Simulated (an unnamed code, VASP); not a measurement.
## ScH2: VASP beside the unnamed code

```xyz
6
Lattice="-2.3406 2.3406 2.9076 2.3406 -2.3406 2.9076 2.3406 2.3406 -2.9076" Properties=species:S:1:pos:R:3 pbc="T T T"
Sc    0.0000    0.0000    2.9076
Sc    2.3406    0.0000    1.4538
H     1.1703    1.1703    0.0000
H     1.1703    1.1703    2.9076
H     1.1703    1.1703    1.4538
H     1.1703    1.1703   -1.4538
```

Alike in both runs: task relaxation of cell and atoms; functional PBE; k mesh 6 × 6 × 6; occupations gaussian, width 0.1 eV; no spin polarisation.

|  | VASP | unnamed code |
| --- | --- | --- |
| version | VASP 6.6.1 | unnamed code |
| potentials or method | VASP PAW PBE potentials, release 64 (Sc_sv, H), cutoff 600 eV | scalar-relativistic, plane waves, PAW |
| valence electrons in the cell | 26 | 26 |

```tsv
	VASP	unnamed code	unnamed code less VASP
gap on the k mesh at the Fermi level, each at its own relaxed structure (eV)	none	none	-
relaxed volume (Å³/atom)	12.22	12.35	+0.135
relaxed cell length with the largest relative difference (Å)	4.597	4.616	+0.0196
```

A gap of «none» marks a metal or a gap that the smearing closes.

Noted on VASP's run: the volume moved by over 15 %.

How long it took:

|  | VASP | unnamed code |
| --- | --- | --- |
| wall time | not given | 49 s |
| run on | 1 core | 1 thread |
| processor | Intel Xeon Platinum 8375C (Ice Lake) | Arm Neoverse V2 |
| launch command | `mpirun -np 1 vasp_std > vasp.out` | `dft run input.yaml --threads 1 --pin off --max-ram 2560MiB --backend cpu --events-out ev --progress --plain --runs-dir out` |

Each run was timed once on a shared host, so it is rough. The unnamed code's time covers its whole relaxation, of 12 steps. The unnamed code was a development build.
